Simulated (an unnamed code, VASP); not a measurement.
## TaC: VASP beside the unnamed code

File INCAR:

```
PREC     = Accurate       # precision mode
ENCUT    = 600            # plane-wave cutoff, eV
EDIFF    = 1E-6           # SCF threshold, eV
ISMEAR   = -1             # smearing method
SIGMA    = 0.05           # smearing width, eV
LREAL    = F              # projectors in reciprocal space
LASPH    = T              # aspherical terms in the spheres
NELM     = 120            # most SCF steps
ALGO     = Normal         # electronic algorithm
ISIF     = 2              # what is computed and relaxed
LWAVE    = F              # write WAVECAR
LCHARG   = F              # write CHGCAR
NBANDS   = 14             # bands
GGA_COMPAT= F
```

Contents of KPOINTS:

```
Automatic mesh
0
Gamma
  10 10 10
```

Contents of POSCAR:

```
TaC
1.0
    0.0000000000      2.1929557765      2.1929557765
    2.1929557765      0.0000000000      2.1929557765
    2.1929557765      2.1929557765      0.0000000000
Ta C
1 1
Direct
    0.0000000000      0.0000000000      0.0000000000
    0.5000000000      0.5000000000      0.5000000000
```

input.yaml

```yaml
crystal:
  lattice:
    - [0.0, 2.1929557765, 2.1929557765]
    - [2.1929557765, 0.0, 2.1929557765]
    - [2.1929557765, 2.1929557765, 0.0]
  atoms:
    - { symbol: Ta, position: [0.0, 0.0, 0.0] }
    - { symbol: C, position: [0.5, 0.5, 0.5] }
kpoints:
  mp_grid: { grid: [10, 10, 10] }
scf:
  occupations: { method: fermi_dirac, width: 0.05 }
hamiltonian:
  xc: lda
  pseudopotentials: { kind: all_electron, lapw: { basis_error: 0.001 } }
output:
  forces: true
  stress: true
  eigenvalues: true
```

Change from the starting cell: volume scaled by 0.96.

Alike in both runs: task single point; functional LDA; k mesh 10 × 10 × 10; occupations fermi-dirac, width 0.05 eV; no spin polarisation.

```csv
,VASP,unnamed code
version,VASP 6.6.1,unnamed code
potentials or method,"VASP PAW LDA potentials, release 64 (Ta_pv, C), cutoff 600 eV","all-electron LAPW, scalar-relativistic"
```

The unnamed code gave:

* gap on the k mesh at the Fermi level (eV): none
* pressure (GPa): 6.6

Problem. Which values does VASP return?

Solution. gap on the k mesh at the Fermi level (eV): none; pressure (GPa): 8.9.

LDA's correlation is that of Perdew and Zunger in VASP and of Perdew and Wang (1992) in the unnamed code. A gap of «none» marks a metal or a gap that the smearing closes. The unnamed code ran all-electron here, and VASP with PAW potentials.

Spin-orbit coupling is off throughout.

Time and hardware:

|  | VASP | unnamed code |
| --- | --- | --- |
| wall time | not given | 6.2 s |
| run on | 1 core | 1 thread |
| processor | Intel Xeon Platinum 8488C (Sapphire Rapids) | Intel Xeon 6975P-C (Granite Rapids) |
| launch command | `mpirun -np 1 vasp_std > vasp.out` | `dft run input.yaml --threads 1 --pin off --max-ram 3072MiB --backend cpu --events-out ev --progress --plain --runs-dir out` |

Each time is that of a single run on a host shared with other jobs, which can slow it. A time includes anything else that the run computed. The unnamed code was a development build. These times show the scale of the cost.
